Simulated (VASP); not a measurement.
## InSe: single point with BLYP

Crystal: InSe.

```
In Se
1.0
     2.02632    1.16990    8.55107
    -2.02632    1.16990    8.55107
     0.00000   -2.33979    8.55107
In Se
2 2
Direct
  0.88860 0.88860 0.88860
  0.00000 0.00000 0.00000
  0.17190 0.17190 0.17190
  0.38350 0.38350 0.38350
```

```
Program             : VASP 6.6.1
Task                : single point
Functional          : BLYP
Potentials or basis : VASP PAW PBE potentials, release 64 (In_d, Se)
Cutoff              : 520 eV
k mesh              : 8 × 8 × 8
Occupations         : fermi-dirac, width 0.05 eV
Spin                : no spin polarisation
```

- Pressure: 3.6 GPa
- Largest force: 0.293 eV/Å
- Band gap on the k mesh: 0.28 eV

Forces on the atoms (eV/Å):
```
In   0.000  0.000  0.293
In   0.000  0.000 -0.281
Se   0.000  0.000 -0.146
Se   0.000  0.000  0.134
```

Stress tensor (GPa, compression positive):
```
4.21 0.00 0.00
0.00 4.21 0.00
0.00 0.00 2.30
```

Levels at points of the mesh, in eV from the valence-band top:
```csv
k point,band 17,band 18,band 19,band 20,band 21,band 22
"(0.00, 0.00, 0.00)",-1.25,-1.16,-1.16,1.54,2.07,4.31
"(0.50, 0.00, 0.00)",-2.21,-2.12,-1.59,1.28,1.86,3.70
"(0.50, 0.50, 0.00)",-2.36,-1.95,-1.43,1.11,2.01,3.39
"(0.50, 0.50, 0.50)",-1.09,-1.09,0.00,0.28,2.15,4.23
```

Wall time 16 min on 1 thread of Intel(R) Xeon(R) Platinum 8259CL CPU @ 2.50GHz (Skylake/Cascade Lake) (shared host), peak memory 0.75 GiB.

Caveat: the cell stands under pressure; the PAW data sets were made with another functional, which shifts forces and pressure a little; spin-orbit coupling is left out, which moves the levels of the heavy elements. A k mesh can miss the band edges.
